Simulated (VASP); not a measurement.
## Rb2CoO2: single point with PBE

Rb2CoO2:

```
Rb O Co
1.0
     0.00000    4.22926    0.00000
     4.22926    0.00000    0.00000
     2.11463    2.11463   -6.67281
Rb O Co
2 2 1
Cartesian
  2.1146 2.1146 -2.0672
  4.2293 4.2293 -4.6056
  2.1146 2.1146 -4.9739
  4.2293 4.2293 -1.6989
  0.0000 0.0000 0.0000
```

- Program: VASP 6.6.1
- Task: single point
- Functional: PBE
- Potentials or basis: VASP PAW PBE potentials, release 64 (Rb_sv, O, Co)
- Cutoff: 520 eV
- k mesh: 5 × 5 × 5
- Occupations: methfessel-paxton, width 0.01 eV
- Spin: no spin polarisation

```
Pressure               : -1.4 GPa
Largest force          : 0.722 eV/Å
Band gap on the k mesh : zero (an odd number of electrons rules out a gap without spin polarisation)
```

Forces in eV/Å, atoms in the order of the input:
```
Rb   0.000  0.000  0.314
Rb   0.000  0.000 -0.314
O    0.000  0.000 -0.722
O    0.000  0.000  0.722
Co   0.000  0.000  0.000
```

Stress tensor (GPa, compression positive):
```
-0.09  0.00  0.00
 0.00 -0.09  0.00
 0.00  0.00 -3.97
```

Levels at points of the mesh, in eV from the Fermi level:
```
           k point  band 15  band 16  band 17  band 18  band 19  band 20  band 21  band 22  band 23  band 24
(0.00, 0.00, 0.00)    -2.81    -2.81    -1.50    -0.59    -0.37     0.14     0.14     2.10     3.87     5.17
```

It took 35 s on 1 thread of Oxide Virtual Turin-like Processor, on a shared host, peak memory 0.21 GiB.

Caveat: the run has no spin polarisation. With open d or f shells a metallic result of PBE can be an artefact of self-interaction; +U or a hybrid may open a gap.
